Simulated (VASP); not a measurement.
Runs of VASP 6.6.1 on Rh. The structure is that of space group Fm-3m (No. 225), or close to it. The cells are those of the table. 

```csv
task,cell,cutoff (eV),gap on the mesh (eV),pressure (GPa)
relaxation of cell and atoms,"relaxed to 4 GPa from a = 2.654 Å, angles 60.0°, 1 atom",600,none,4.0
single point,"a = 2.649 Å, angles 60.0°, 1 atom",520,none,2.9
single point,"a = 2.652 Å, angles 60.0°, 1 atom",520,none,1.9
single point,"a = 2.617 Å, angles 60.0°, 1 atom",520,none,(a)
single point,"a = 2.654 Å, angles 60.0°, 1 atom",520,none,0.9
```

Alike in all rows: level LDA; potentials or basis VASP PAW LDA potentials, release 64 (Rh_pv); no spin polarisation; k mesh 24 × 24 × 24; smearing fermi-dirac 0.05 eV.

Fill in the values left out.

(a) 16.1.

Caveats: the cell is relaxed towards a set pressure, so the run minimises the enthalpy, not the energy (at least some runs); the cell stands under pressure (at least some runs).

A k mesh can miss the band edges, and the runs leave out spin-orbit coupling on Rh.

A gap of «none» marks levels without a gap at the run's occupations.

Wall time of the runs: LDA single point (4 runs), 38 to 41 s each; LDA cell relaxation, 1.9 min. They ran on one MPI rank of Intel Xeon Platinum 8559C (Emerald Rapids). Launch command: `mpirun -np 1 vasp_std > vasp.out`. The times give a sense of scale, and aren't a controlled comparison. The hosts were shared, so the times are rough.
